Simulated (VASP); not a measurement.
# MnO (Fm-3m) in VASP: settings compared, part 2 of 2

VASP 6.6.1. Earlier steps stand in the parts before.

### 4 Single point, HF, collinear spin, ferromagnetic start

This run uses another cell than the first one, of 11.00 Å³/atom.

The input, POSCAR:

```
MnO
1.0
    0.0000000000      2.2239077028      2.2239077028
    2.2239077028      0.0000000000      2.2239077028
    2.2239077028      2.2239077028      0.0000000000
Mn O
1 1
Direct
    0.0000000000      0.0000000000      0.0000000000
    0.5000000000      0.5000000000      0.5000000000
```

The input, INCAR.step1:

```
PREC = Accurate
ENCUT = 520
EDIFF = 1E-5
ISMEAR = -1
SIGMA = 0.05
LREAL = F
LASPH = T
NELM = 200
ALGO = Normal
ISIF = 2
LWAVE = T
LCHARG = F
ISPIN = 2
MAGMOM = 4 0
LORBIT = 11
LMAXMIX = 4
NBANDS = 22
GGA = PE
GGA_COMPAT = F
```

The input, INCAR.step2:

```
PREC = Accurate
ENCUT = 520
EDIFF = 1E-6
ISMEAR = -1
SIGMA = 0.05
LREAL = F
LASPH = T
NELM = 200
ALGO = Normal
ISIF = 2
LWAVE = F
LCHARG = F
ISPIN = 2
MAGMOM = 4 0
LORBIT = 11
LMAXMIX = 4
GGA = PE
LHFCALC = T
AEXX = 1.0
ALDAC = 0.0
AGGAC = 0.0
PRECFOCK = Normal
NBANDS = 22
ISTART = 1
GGA_COMPAT = F
```

The input, KPOINTS:

```
Automatic mesh
0
Gamma
  5 5 5
```

Potentials or basis: VASP PAW PBE potentials, release 64 (Mn_sv, O).

Command:

```bash
> cat potpaw_PBE.64/Mn_sv/POTCAR potpaw_PBE.64/O/POTCAR > POTCAR
> cp INCAR.step1 INCAR
> mpirun -np 1 vasp_std > vasp.out
> cp INCAR.step2 INCAR
> mpirun -np 1 vasp_std > vasp.out
```

OUTCAR:

```text
PREC = Accurate
   ENCUT = 520
   EDIFF = 1E-6
   ISMEAR = -1
   LREAL = F
   LASPH = T
   NELM = 200
   ISIF = 2
   ISPIN = 2
   LORBIT = 11
   GGA = PE
   LHFCALC = T
   AEXX = 1.0
   PRECFOCK = Normal
   ISTART = 1

 ion  position               nearest neighbor table
   1  0.000  0.000  0.000-   2 2.22   2 2.22   2 2.22   2 2.22   2 2.22   2 2.22
   2  0.500  0.500  0.500-   1 2.22   1 2.22   1 2.22   1 2.22   1 2.22   1 2.22

  LATTYP: Found a face centered cubic cell.
 ALAT       =     4.4478154056
[... 707 lines left out ...]
  external PRESSURE =      61.4016385 kB  Pullay stress =       0.0000000 kB

 VOLUME and BASIS-vectors are now :
 -----------------------------------------------------------------------------
  energy-cutoff  :      520.00
  volume of cell :       22.00
      direct lattice vectors                 reciprocal lattice vectors
     0.000000000  2.223907703  2.223907703    -0.224829474  0.224829474  0.224829474
     2.223907703  0.000000000  2.223907703     0.224829474 -0.224829474  0.224829474
     2.223907703  2.223907703  0.000000000     0.224829474  0.224829474 -0.224829474

 POSITION                                       TOTAL-FORCE (eV/Angst)
 -----------------------------------------------------------------------------------
      0.00000      0.00000      0.00000         0.000000     -0.000000     -0.000000
      2.22391      2.22391      2.22391        -0.000000      0.000000      0.000000
 -----------------------------------------------------------------------------------
    total drift:                                0.000000     -0.000000      0.000000

  FREE ENERGIE OF THE ION-ELECTRON SYSTEM (eV)
  ---------------------------------------------------
  free  energy   TOTEN  =       -52.6102441646 eV

  energy  without entropy=      -52.6102441646  energy(sigma->0) =      -52.61024416

 total charge

# of ion       s       p       d       tot
------------------------------------------
    1        2.074   6.003   4.727  12.804
    2        1.561   3.608   0.000   5.170
--------------------------------------------------
tot          3.636   9.611   4.727  17.974

 magnetization (x)

# of ion       s       p       d       tot
------------------------------------------
    1        0.008  -0.004   4.572   4.576
    2        0.019   0.116   0.000   0.135
--------------------------------------------------
tot          0.026   0.112   4.572   4.711
```

OUTCAR.step1:

```text
PREC = Accurate
   ENCUT = 520
   EDIFF = 1E-5
   ISMEAR = -1
   LREAL = F
   LASPH = T
   NELM = 200
   ISIF = 2
   ISPIN = 2
[... 729 lines left out ...]

  energy  without entropy=      -16.4561516994  energy(sigma->0) =      -16.46224015

 total charge

# of ion       s       p       d       tot
------------------------------------------
    1        2.112   6.009   4.674  12.795
    2        1.561   3.419   0.000   4.980
--------------------------------------------------
tot          3.673   9.428   4.674  17.775

 magnetization (x)

# of ion       s       p       d       tot
------------------------------------------
    1        0.025   0.014   4.166   4.205
    2        0.031   0.187   0.000   0.219
--------------------------------------------------
tot          0.057   0.201   4.166   4.423
```

OSZICAR.step1:

```text
N       E                     dE             d eps       ncg     rms          rms(c)
DAV:   1     0.253633600969E+03    0.25363E+03   -0.10912E+04  1026   0.122E+03
DAV:   2    -0.572152384236E+01   -0.25936E+03   -0.24562E+03   898   0.406E+02
DAV:   3    -0.181805289901E+02   -0.12459E+02   -0.12324E+02  1192   0.104E+02
DAV:   4    -0.187083283474E+02   -0.52780E+00   -0.52689E+00  1234   0.198E+01
DAV:   5    -0.187128768476E+02   -0.45485E-02   -0.45483E-02  1156   0.187E+00    0.141E+01
DAV:   6    -0.167748738928E+02    0.19380E+01   -0.96340E+00  1368   0.424E+01    0.182E+01
DAV:   7    -0.164852047857E+02    0.28967E+00   -0.12275E+00  1414   0.213E+01    0.949E+00
DAV:   8    -0.164786473339E+02    0.65575E-02   -0.70866E-02  1134   0.263E+00    0.539E+00
DAV:   9    -0.164640460586E+02    0.14601E-01   -0.54330E-02  1206   0.334E+00    0.125E+00
DAV:  10    -0.164678591906E+02   -0.38131E-02   -0.61881E-03  1252   0.113E+00    0.252E-01
DAV:  11    -0.164680968934E+02   -0.23770E-03   -0.15764E-03  1144   0.411E-01    0.322E-01
DAV:  12    -0.164682471394E+02   -0.15025E-03   -0.12164E-04  1170   0.130E-01    0.118E-01
DAV:  13    -0.164683159861E+02   -0.68847E-04   -0.92678E-05  1098   0.858E-02    0.277E-02
DAV:  14    -0.164683286564E+02   -0.12670E-04   -0.76712E-06   754   0.304E-02    0.593E-03
DAV:  15    -0.164683286075E+02    0.48857E-07   -0.99928E-07   560   0.141E-02
   1 F= -.16468329E+02 E0= -.16462240E+02  d E =-.121769E-01  mag=     4.8628
```

Wall time 37 min (1 thread of Intel Xeon Platinum 8259CL at 2.50GHz (Skylake/Cascade Lake), shared host); peak memory 0.16 GiB.

What came out:

| Quantity | Value |
| --- | --- |
| Free energy | -52.6102 eV |
| Pressure | 6.1 GPa |
| Band gap on the k mesh | 11.27 eV (least direct gap 12.73 eV) |
| Net moment | 5.00 μB per cell |
| Site moments | Mn +4.58; O +0.14 μB |
| Valence electrons inside the program's atomic spheres | Mn 12.80; O 5.17 |

Levels at points of the mesh, in eV from the valence-band top:
Spin up:
```
           k point  band 11  band 12  band 13  band 14  band 15  band 16
(0.00, 0.00, 0.00)    -2.46    -2.46    -2.46    11.27    26.28    28.91
```
Spin down:
```tsv
k point	band 4	band 5	band 6	band 7	band 8	band 9	band 10	band 11	band 12	band 13
(0.00, 0.00, 0.00)	-49.29	-23.98	-1.46	-1.46	-1.46	12.81	17.30	17.30	17.30	18.93
```

Caveat: the k points lie up to 0.49 Å⁻¹ apart; the PAW data sets were made with another functional, which shifts forces and pressure a little; an odd mesh through Γ misses points on the zone boundary, where band edges can lie; a cell with one magnetic atom can't hold antiferromagnetic order, which such compounds often take.

### 5 Relaxation of cell and atoms, HSE06, collinear spin, ferromagnetic start

This run uses another cell than the first one, of 11.00 Å³/atom.

POSCAR is that of step 4.

The input, INCAR.step1:

```
PREC = Accurate ; ENCUT = 600
EDIFF = 1E-5 ; ISMEAR = -1
SIGMA = 0.05 ; LREAL = False
LASPH = True ; NELM = 150
ALGO = Normal ; LWAVE = True
LCHARG = False ; ISPIN = 2
MAGMOM = 4 0 ; LORBIT = 11
LMAXMIX = 4 ; GGA = PE
NBANDS = 20 ; KPAR = 4
```

The input, INCAR.step2:

```
PREC = Accurate ; ENCUT = 600
EDIFF = 1E-6 ; ISMEAR = -1
SIGMA = 0.05 ; LREAL = False
LASPH = True ; NELM = 150
ALGO = Normal ; ISIF = 3
LWAVE = False ; LCHARG = False
ISPIN = 2 ; MAGMOM = 4 0
LORBIT = 11 ; LMAXMIX = 4
GGA = PE ; LHFCALC = True
HFSCREEN = 0.2079 ; PRECFOCK = Normal
IBRION = 2 ; NSW = 60
EDIFFG = -0.01 ; ISTART = 1
KPAR = 4
```

KPOINTS is that of step 4.

Potentials or basis: VASP PAW PBE potentials, release 64 (Mn_pv, O).

Command:

```bash
> cat potpaw_PBE.64/Mn_pv/POTCAR potpaw_PBE.64/O/POTCAR > POTCAR
> cp INCAR.step1 INCAR
> mpirun -np 4 vasp_std > vasp.out
> cp INCAR.step2 INCAR
> mpirun -np 4 vasp_std > vasp.out
```

Run time: 26 min. Hardware: 4 MPI ranks of Oxide Virtual Turin-like, shared host; peak memory 0.25 GiB.

It converged, with:

* Free energy: -23.7639 eV
* Relaxed volume: 11.08 Å³/atom
* Relaxed cell: a = 3.152 Å, b = 3.152 Å, c = 3.152 Å, α = 60.00°, β = 60.00°, γ = 60.00°
* Space group after relaxing (to 0.1 Å): Fm-3m (No. 225)
* Energy gained by relaxing: 0.3 meV/atom
* Ionic steps: 3
* Pressure after relaxing: 0.0 GPa
* Band gap on the k mesh: 1.43 eV (least direct gap 3.99 eV)
* Net moment: 5.00 μB per cell
* Site moments: Mn +4.59; O +0.20 μB
* Valence electrons inside the program's atomic spheres: Mn 11.31; O 5.03

The path:
| step | energy change (eV) | largest force (eV/Å) | pressure (GPa) | volume (Å³) |
| --- | --- | --- | --- | --- |
| 1 | 0.0000 | 0.0000 | 1.14 | 22.00 |
| 2 | -0.0003 | 0.0000 | -0.75 | 22.25 |
| 3 | -0.0005 | 0.0000 | 0.02 | 22.15 |

Final structure:
```yaml
crystal:
  lattice:
    - [0.00000, 2.22903, 2.22903]
    - [2.22903, 0.00000, 2.22903]
    - [2.22903, 2.22903, 0.00000]
  atoms:
    - { symbol: Mn, position: [0.00000, 0.00000, 0.00000] }
    - { symbol: O, position: [0.50000, 0.50000, 0.50000] }
```

Levels at points of the mesh, in eV from the valence-band top:
Spin up:
| k point | band 8 | band 9 | band 10 | band 11 | band 12 | band 13 | band 14 | band 15 |
| --- | --- | --- | --- | --- | --- | --- | --- | --- |
| (0.00, 0.00, 0.00) | -3.44 | -3.44 | -3.19 | -3.19 | -3.19 | 1.43 | 16.12 | 18.57 |
Spin down:
```tsv
k point	band 4	band 5	band 6	band 7	band 8	band 9	band 10	band 11
(0.00, 0.00, 0.00)	-20.63	-2.55	-2.55	-2.55	2.90	4.29	4.29	4.29
```

Caveat: the k points lie up to 0.49 Å⁻¹ apart in the final cell; the PAW data sets were made with another functional, which shifts forces and pressure a little; an odd mesh through Γ misses points on the zone boundary, where band edges can lie; a cell with one magnetic atom can't hold antiferromagnetic order, which such compounds often take.

### 6 The runs side by side

```csv
task,level,potentials or basis,cell,k mesh,cutoff (eV),grid for exact exchange (PRECFOCK),share of exact exchange,screening parameter,gap on the mesh (eV),pressure (GPa),moment (μB)
single point,HF,"VASP PAW PBE potentials, release 64 (Mn_pv, O)","a = 3.186 Å, angles 60.0°, 2 atoms",5 × 5 × 5,520,Normal,1,-,11.03,1.8,5.00
single point,RPBE+D4,"VASP PAW PBE potentials, release 64 (Mn_sv, O_h)","a = 3.103 Å, angles 60.0°, 2 atoms",10 × 10 × 10,1340,-,-,-,none,3.6,4.76
single point,HF,"VASP PAW PBE potentials, release 64 (Mn_sv, O)","a = 3.145 Å, angles 60.0°, 2 atoms",5 × 5 × 5,520,Normal,1,-,11.27,6.1,5.00
relaxation of cell and atoms,HSE06,"VASP PAW PBE potentials, release 64 (Mn_pv, O)","relaxed from a = 3.145 Å, angles 60.0°, 2 atoms",5 × 5 × 5,600,Normal,0.25,0.2079 1/Å,1.43,0.0,5.00
```

Alike in all rows: spin collinear, ferromagnetic start; smearing fermi-dirac 0.05 eV.

Caveats: some runs use coarse meshes; the PAW data sets were made with another functional, which shifts forces and pressure a little; a cell with one magnetic atom can't hold antiferromagnetic order, which such compounds often take; an odd mesh through Γ misses points on the zone boundary, where band edges can lie (at least some runs); the cell stands under pressure (at least some runs); semilocal functionals often make such compounds metallic where correlation or magnetic order opens a gap, which also shifts bond lengths (at least some runs).

Absolute energies hang on the potentials; compare differences alone.
